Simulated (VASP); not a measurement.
# SnS2: single point with B3LYP

Crystal: SnS2.

```
Sn S
1.0
     3.63900    0.00000    0.00000
    -1.81950    3.15147    0.00000
     0.00000    0.00000    5.86800
Sn S
1 2
Direct
  0.00000 0.00000 0.00000
  0.66667 0.33333 0.75000
  0.33333 0.66667 0.25000
```

```yaml
Program: VASP 6.6.1
Task: single point
Functional: B3LYP
Potentials_or_basis: VASP PAW PBE potentials, release 64 (Sn_d, S)
Cutoff: 400 eV
k_mesh: 5 × 5 × 3
Occupations: fermi-dirac, width 0.05 eV
Spin: no spin polarisation
```

```
Pressure               : 5.1 GPa
Largest force          : 0.022 eV/Å
Band gap on the k mesh : 2.75 eV (least direct gap 3.25 eV)
```

Forces in eV/Å, atoms in the order of the input:
```
Sn   0.000  0.000  0.000
S    0.000  0.000 -0.022
S    0.000  0.000  0.022
```

Stress tensor (GPa, compression positive):
```
5.85 0.00 0.00
0.00 5.85 0.00
0.00 0.00 3.62
```

Levels at points of the mesh, in eV from the valence-band top:
| k point | band 11 | band 12 | band 13 | band 14 | band 15 | band 16 |
| --- | --- | --- | --- | --- | --- | --- |
| (0.00, 0.00, 0.00) | -0.31 | -0.31 | 0.00 | 3.28 | 5.17 | 7.00 |

It took 11 min on 1 thread of Intel(R) Xeon(R) Platinum 8488C (Sapphire Rapids), with other jobs on the host, peak memory 0.16 GiB.

Caveat: the cell stands under pressure; the PAW data sets were made with another functional, which shifts forces and pressure a little; spin-orbit coupling is left out, which moves the levels of the heavy elements; an odd mesh through Γ misses points on the zone boundary, where band edges can lie; this functional lacks dispersion, which binds the layers, so the pressure and a relaxed spacing across them are unreliable.
